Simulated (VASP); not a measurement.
Crystal: LaH3.

```
CELL_PARAMETERS angstrom
-1.87707 1.87707 3.05586
1.87707 -1.87707 3.05586
1.87707 1.87707 -3.05586
ATOMIC_POSITIONS crystal
La 0.00000 0.00000 0.00000
H 0.75000 0.25000 0.50000
H 0.25000 0.75000 0.50000
H 0.50000 0.50000 0.00000
```

- Program: VASP 6.6.1
- Task: relaxation of volume and atoms at fixed shape
- Functional: PBEsol
- Potentials or basis: VASP PAW PBE potentials, release 64 (La, H)
- Cutoff: 500 eV
- k mesh: 8 × 8 × 8
- Occupations: methfessel-paxton, width 0.02 eV
- Spin: no spin polarisation

At the start: pressure -2.9 GPa; volume 10.77 Å³/atom.

Q: How do energy, volume and symmetry change on relaxing?

A: Over 3 steps the energy falls by 3.6 meV/atom and the volume is 10.38 Å³/atom (-3.6 %); space group I4/mmm (No. 139, to 0.1 Å) before and after.

Step by step:
```
step  energy change (eV)  largest force (eV/Å)  pressure (GPa)  volume (Å³)
   1              0.0000                0.0000           -2.90        43.07
   2             -0.0137                0.0000           -0.69        41.87
   3             -0.0144                0.0000           -0.02        41.53
```

Final structure:
```cif
data_structure
_symmetry_space_group_name_H-M 'P 1'
_symmetry_Int_Tables_number 1
_cell_length_a 3.9991
_cell_length_b 3.9991
_cell_length_c 3.9991
_cell_angle_alpha 124.745
_cell_angle_beta 124.745
_cell_angle_gamma 81.961
_cell_volume 41.53
loop_
_atom_site_label
_atom_site_type_symbol
_atom_site_fract_x
_atom_site_fract_y
_atom_site_fract_z
_atom_site_occupancy
La1 La 0.00000 0.00000 0.00000 1
H1 H 0.75000 0.25000 0.50000 1
H2 H 0.25000 0.75000 0.50000 1
H3 H 0.50000 0.50000 0.00000 1
```

Caveat: the PAW data sets were made with another functional, which shifts forces and pressure a little.

Run time: the PBEsol cell relaxation behind this (4 atoms in its input) took 2.6 min on one MPI rank of Intel Xeon 8481C. Launch command: `mpirun -np 1 vasp_std > vasp.out`. The host was shared with other jobs.
